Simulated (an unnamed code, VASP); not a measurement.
**Two plane-wave programs on ZnS**

File POSCAR:

```
ZnS
1.0
    3.8067217473      0.0000000000      0.0000000000
   -1.9033608736      3.2967177383      0.0000000000
    0.0000000000      0.0000000000      6.2457351521
Zn S
2 2
Direct
    0.2151213836      0.6666666667      0.0774372356
    0.6666666667      0.3333333333      0.5053880710
    0.3333333333      0.6666666667      0.3796119290
    0.6666666667      0.3333333333      0.8796119290
```

INCAR.step1

```
SYSTEM = ZnS
  PREC = Accurate
  ENCUT = 520
  ISMEAR = 0
  SIGMA = 0.05
  LREAL = .False.
  LASPH = .True.
  NELM = 80
  NBANDS = 26
  GGA = PE
  ALGO = Normal
  EDIFF = 1E-4
  LWAVE = .True.
  LCHARG = .False.
```

File INCAR.step2:

```
SYSTEM = ZnS
  PREC = Accurate
  ENCUT = 520
  EDIFF = 1E-7
  ISMEAR = 0
  SIGMA = 0.05
  LREAL = .False.
  LASPH = .True.
  NELM = 80
  ALGO = Normal
  ISIF = 2
  LWAVE = .False.
  LCHARG = .False.
  METAGGA = R2SCAN
  LMIXTAU = .True.
  NBANDS = 26
  ISTART = 1
```

File KPOINTS:

```
Automatic mesh
0
Gamma
  6 6 4
  0 0 0
```

Input for the unnamed code:

```yaml
crystal:
  lattice:
    - [3.8067217473, 0.0, 0.0]
    - [-1.9033608736, 3.2967177383, 0.0]
    - [0.0, 0.0, 6.2457351521]
  atoms:
    - { symbol: Zn, position: [0.2151213836, 0.6666666667, 0.0774372356] }
    - { symbol: Zn, position: [0.6666666667, 0.3333333333, 0.505388071] }
    - { symbol: S, position: [0.3333333333, 0.6666666667, 0.379611929] }
    - { symbol: S, position: [0.6666666667, 0.3333333333, 0.879611929] }
basis:
  ecutwfc: 500
kpoints:
  mp_grid: { grid: [6, 6, 4] }
hamiltonian:
  xc: r2scan
scf:
  occupations: { method: gaussian, width: 0.05 }
output:
  forces: true
  stress: true
  eigenvalues: true
```

Alike in both runs: task single point; functional r2SCAN; k mesh 6 × 6 × 4; occupations gaussian, width 0.05 eV; no spin polarisation.

|  | VASP | unnamed code |
| --- | --- | --- |
| version | VASP 6.6.1 | unnamed code |
| potentials or method | VASP PAW PBE potentials, release 64 (Zn, S) | scalar-relativistic, plane waves, PAW |
| plane-wave cutoff (eV) | 520 | 500 |
| valence electrons in the cell | 36 | 36 |

The unnamed code gave:

| Property | Result |
| --- | --- |
| gap on the k mesh at the Fermi level (eV) | 1.88 |
| least direct gap on the mesh (eV) | 1.88 |
| pressure (GPa) | 6.1 |
| traceless stress, the component that is largest in VASP (GPa) | 10.44 |
| rms of the force components (eV/Å) | 2.332 |

**Question.** What did VASP give for the same quantities?

**Answer.** gap on the k mesh at the Fermi level (eV): 1.87; least direct gap on the mesh (eV): 1.87; pressure (GPa): 6.3; traceless stress, the component that is largest in VASP (GPa): 10.67; rms of the force components (eV/Å): 2.377.

VASP's potentials were made for PBE, not for r2SCAN. Atom by atom the forces differ by 0.046 eV/Å (rms over components). The functional is the same, so the differences come from potentials, cutoffs and numerics.

Cost of the runs:

- unnamed code: 18 s of wall time on 2 threads of an Arm Neoverse V2, started by `dft run input.yaml --threads 2 --pin off --max-ram 5120MiB --backend cpu --events-out ev --progress --plain --runs-dir out`.

Each time is that of a single run on a host shared with other jobs, which can slow it. A time includes anything else that the run computed. The unnamed code was a development build.
